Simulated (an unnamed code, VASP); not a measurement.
Ni: VASP beside the unnamed code

Contents of INCAR:

```
PREC     = Accurate       # precision mode
ENCUT    = 520            # plane-wave cutoff, eV
EDIFF    = 1E-6           # SCF threshold, eV
ISMEAR   = 0              # smearing method
SIGMA    = 0.05           # smearing width, eV
LREAL    = F              # projectors in reciprocal space
LASPH    = T              # aspherical terms in the spheres
NELM     = 150            # most SCF steps
ALGO     = Normal         # electronic algorithm
ISIF     = 2              # what is computed and relaxed
LWAVE    = F              # write WAVECAR
LCHARG   = F              # write CHGCAR
ISPIN    = 2              # spin polarisation
MAGMOM   = 0.5 0.5        # initial moments
LORBIT   = 11             # projections on sites
LMAXMIX  = 4              # l up to which the mixer works
GGA      = PE             # functional
NBANDS   = 21             # bands
```

KPOINTS

```
regular mesh
0
Gamma
  20 20 10
```

Contents of POSCAR:

```
Ni
1.0
    2.4835117988      0.0000000000      0.0000000000
   -1.2417558994      2.1507843084      0.0000000000
    0.0000000000      0.0000000000      4.0896851390
Ni
2
Direct
    0.3333333333      0.6666666667      0.7500000000
    0.6666666667      0.3333333333      0.2500000000
```

Input for the unnamed code:

```yaml
crystal:
  lattice:
    - [2.4835117988, 0.0, 0.0]
    - [-1.2417558994, 2.1507843084, 0.0]
    - [0.0, 0.0, 4.089685139]
  atoms:
    - { symbol: Ni, position: [0.3333333333, 0.6666666667, 0.75], spin: 0.5 }
    - { symbol: Ni, position: [0.6666666667, 0.3333333333, 0.25], spin: 0.5 }
basis:
  ecutwfc: 420
  ecutrho_ratio: 4
kpoints:
  mp_grid: { grid: [20, 20, 10] }
hamiltonian:
  xc: pbe
scf:
  occupations: { method: gaussian, width: 0.05 }
output:
  forces: true
  stress: true
  eigenvalues: true
  populations: true
magnetization:
  spin_polarized: true
```

Alike in both runs: task single point; functional PBE; k mesh 20 × 20 × 10; occupations gaussian, width 0.05 eV; collinear spin.

|  | VASP | unnamed code |
| --- | --- | --- |
| version | VASP 6.6.1 | unnamed code |
| potentials or method | VASP PAW PBE potentials, release 64 (Ni) | scalar-relativistic, plane waves, PAW |
| plane-wave cutoff (eV) | 520 | 420 |
| valence electrons in the cell | 20 | 36 |

VASP gave:

| Property | Result |
| --- | --- |
| pressure (GPa) | -0.1 |
| net moment per atom (μB) | 0.63 |
| size of the moment on the site where the two differ most (μB) | 0.65 |

Task: Estimate the unnamed code's values.

Result: Pressure (GPa): -0.1; net moment per atom (μB): 0.64; size of the moment on the site where the two differ most (μB): 0.68.

Site moments also hang on the region over which each program counts them. VASP's potentials hold 20 valence electrons a cell and the unnamed code's 36, so a difference there can come from the potentials and not from the codes.
